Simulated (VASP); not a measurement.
LaSb: relaxation of the atoms with LDA

LaSb:

```xyz
2
Lattice="0.0000 2.4867 2.4867 2.4867 0.0000 2.4867 2.4867 2.4867 0.0000" Properties=species:S:1:pos:R:3 pbc="T T T"
La    0.0000    0.0000    0.0000
Sb    2.4867    2.4867    2.4867
```

```yaml
Program: VASP 6.6.1
Task: relaxation of the atoms
Functional: LDA
Potentials_or_basis: VASP PAW LDA potentials, release 64 (La, Sb)
Cutoff: 450 eV
k_mesh: 12 × 12 × 12
Occupations: fermi-dirac, width 0.05 eV
Spin: no spin polarisation
Dipole_correction: no
Further_INCAR_settings: ALGO = Normal; EDIFF = 1e-07; IBRION = 2; EDIFFG = -0.01; NSW = 50
```

The pressure after relaxing is 203.4 GPa and the band gap on the k mesh is zero (bands 8 and 9 overlap by 1.82 eV).

Final structure:
```xyz
2
Lattice="0.0000 2.4867 2.4867 2.4867 0.0000 2.4867 2.4867 2.4867 0.0000" Properties=species:S:1:pos:R:3 pbc="T T T"
La    0.0000    0.0000    0.0000
Sb    2.4867    2.4867    2.4867
```

Levels at points of the mesh, in eV from the Fermi level:
| k point | band 6 | band 7 | band 8 | band 9 | band 10 | band 11 |
| --- | --- | --- | --- | --- | --- | --- |
| (0.00, 0.00, 0.00) | -0.21 | -0.21 | -0.21 | 0.00 | 0.00 | 0.00 |
| (0.50, 0.00, 0.00) | -4.42 | -4.42 | -4.38 | 2.21 | 2.91 | 2.91 |
| (0.50, 0.50, 0.00) | -3.75 | 1.05 | 1.05 | 1.51 | 2.90 | 3.50 |

It took 12 s on 1 thread of Intel Xeon 8481C, with other jobs on the host, peak memory 0.16 GiB.

Caveat: the relaxation stopped at its first step, so nothing moved; spin-orbit coupling is left out, which moves the levels of the heavy elements.
